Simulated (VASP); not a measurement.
Wanted: the native input for a VASP 6.6.1 run.

* Task: single point
* Functional: PBE0
* Potentials or basis: VASP PAW PBE potentials, release 64 (H, F)
* Cutoff: 520 eV
* k mesh: 3 × 3 × 2
* Occupations: fermi-dirac, width 0.1 eV
* Spin: no spin polarisation
* Dipole correction: no
* Grid for exact exchange (PRECFOCK): Normal
* Further INCAR settings: ALGO = Normal; EDIFF = 1e-06; NBANDS = 32
* Share of exact exchange: 0.25

HF3:

```
H F
1.0
     2.14007    3.22524    0.00000
     2.14007   -3.22524    0.00000
     0.00000    0.00000   -6.27754
H F
2 6
Direct
  0.21380 0.78620 0.75000
  0.78620 0.21380 0.25000
  0.60040 0.70560 0.75000
  0.70560 0.60040 0.25000
  0.03380 0.44580 0.93150
  0.03380 0.44580 0.56850
  0.44580 0.03380 0.06850
  0.44580 0.03380 0.43150
```

One way to write it, as run:

POSCAR

```
HF3
1.0
    2.1400710000      3.2252390000      0.0000000000
    2.1400710000     -3.2252390000      0.0000000000
    0.0000000000      0.0000000000     -6.2775420000
H F
2 6
Direct
    0.2138000000      0.7862000000      0.7500000000
    0.7862000000      0.2138000000      0.2500000000
    0.6004000000      0.7056000000      0.7500000000
    0.7056000000      0.6004000000      0.2500000000
    0.0338000000      0.4458000000      0.9315000000
    0.0338000000      0.4458000000      0.5685000000
    0.4458000000      0.0338000000      0.0685000000
    0.4458000000      0.0338000000      0.4315000000
```

INCAR.step1

```
SYSTEM = HF3
PREC = Accurate ; ENCUT = 520
EDIFF = 1E-5 ; ISMEAR = -1
SIGMA = 0.1 ; LREAL = .False.
LASPH = .True. ; NELM = 120
ALGO = Normal ; ISIF = 2
LWAVE = .True. ; NBANDS = 32
GGA = PE ; GGA_COMPAT = .False.
```

INCAR.step2

```
SYSTEM = HF3
PREC = Accurate ; ENCUT = 520
EDIFF = 1E-6 ; ISMEAR = -1
SIGMA = 0.1 ; LREAL = .False.
LASPH = .True. ; NELM = 120
ALGO = Normal ; ISIF = 2
LWAVE = .False. ; LCHARG = .True.
GGA = PE ; LHFCALC = .True.
AEXX = 0.25 ; PRECFOCK = Normal
LELF = .True. ; LVHAR = .True.
NBANDS = 32 ; ISTART = 1
GGA_COMPAT = .False.
```

KPOINTS

```
Automatic mesh
0
Gamma
  3 3 2
  0 0 0
```

Potentials or basis: VASP PAW PBE potentials, release 64 (H, F).

Command:

```console
$ cat potpaw_PBE.64/H/POTCAR potpaw_PBE.64/F/POTCAR > POTCAR
$ cp INCAR.step1 INCAR
$ mpirun -np 1 vasp_std > vasp.out
$ cp INCAR.step2 INCAR
$ mpirun -np 1 vasp_std > vasp.out
```

It gave:

```yaml
Pressure: -11.2 GPa
Largest_force: 3.108 eV/Å
Band_gap_on_the_k_mesh: zero (bands 22 and 23 overlap by 0.95 eV)
```

Caveat: the k points lie up to 0.59 Å⁻¹ apart, too coarse for converged energies and pressures of a metal; the nearest neighbours stand farther apart than a usual bond; the PAW data sets were made with another functional, which shifts forces and pressure a little.

Wall time 29 min on 1 thread of Intel(R) Xeon(R) Platinum 8375C CPU @ 2.90GHz (Ice Lake), on a shared host, peak memory 0.22 GiB.
